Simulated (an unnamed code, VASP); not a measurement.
# Two plane-wave programs on Li2O

The input INCAR:

```
PREC     = Accurate       # precision mode
ENCUT    = 750            # plane-wave cutoff, eV
EDIFF    = 1E-6           # SCF threshold, eV
ISMEAR   = 0              # smearing method
SIGMA    = 0.1            # smearing width, eV
LREAL    = F              # projectors in reciprocal space
LASPH    = T              # aspherical terms in the spheres
NELM     = 200            # most SCF steps
ALGO     = Normal         # electronic algorithm
ISIF     = 2              # what is computed and relaxed
LWAVE    = F              # write WAVECAR
LCHARG   = F              # write CHGCAR
ISPIN    = 2              # spin polarisation
MAGMOM   = 0 0 1          # initial moments
LORBIT   = 11             # projections on sites
GGA      = PE             # functional
NBANDS   = 17             # bands
GGA_COMPAT= F
```

Contents of KPOINTS:

```
Automatic mesh
0
Gamma
  6 6 6
```

Contents of POSCAR:

```
Li2O
1.0
    1.6632035400      0.9602510100      5.4320000000
   -1.6632035400      0.9602510100      5.4320000000
    0.0000000000     -1.9205020200      5.4320000000
Li O
2 1
Direct
    0.0000000000      0.0000000000      0.0000000000
    0.5000000000      0.5000000000      0.5000000000
    0.3750000000      0.3750000000      0.3750000000
```

Input for the unnamed code:

```yaml
crystal:
  lattice:
    - [1.66320354, 0.96025101, 5.432]
    - [-1.66320354, 0.96025101, 5.432]
    - [0.0, -1.92050202, 5.432]
  atoms:
    - { symbol: Li, position: [0.0, 0.0, 0.0] }
    - { symbol: Li, position: [0.5, 0.5, 0.5] }
    - { symbol: O, position: [0.375, 0.375, 0.375], spin: 1.0 }
basis:
  ecutwfc: 420
kpoints:
  mp_grid: { grid: [6, 6, 6] }
hamiltonian:
  xc: pbe
scf:
  occupations: { method: gaussian, width: 0.1 }
  lower_state_search: "off"
output:
  forces: true
  stress: true
  eigenvalues: true
  populations: true
magnetization:
  spin_polarized: true
```

Change from the starting cell: ordered vacancies on the anion sites of zinc blende (R3m, No. 160).

Alike in both runs: task single point; functional PBE; k mesh 6 × 6 × 6; occupations gaussian, width 0.1 eV; collinear spin.

```csv
,VASP,unnamed code
version,VASP 6.6.1,unnamed code
potentials or method,"VASP PAW PBE potentials, release 64 (Li_sv, O), cutoff 750 eV","scalar-relativistic, plane waves, PAW"
valence electrons in the cell,12,12
```

```tsv
	VASP	unnamed code	unnamed code less VASP
gap on the k mesh at the Fermi level (eV)	none	none	-
pressure (GPa)	-7.0	-6.8	+0.20
traceless stress, the component that is largest in VASP (GPa)	-9.86	-9.83	+0.036
rms of the force components (eV/Å)	0.769	0.767	-0.0024
net moment per atom (μB)	0.07	0.07	+0.001
size of the moment on the site where the two differ most (μB)	0.18	0.20	+0.018
```

Site moments also hang on the region over which each program counts them. Atom by atom the forces differ by 0.005 eV/Å (rms over components). A gap of «none» marks a metal or a gap that the smearing closes.

The k mesh is coarse, so the values compare programs but aren't converged.

Run times:

- unnamed code: 6.5 s of wall time on 1 thread of an Arm Neoverse V2, started by `dft run input.yaml --threads 1 --pin off --max-ram 2048MiB --backend cpu --events-out ev --progress --plain --runs-dir out`.

Each time is that of a single run on a host shared with other jobs, which can slow it. A time includes anything else that the run computed. The unnamed code was a development build.
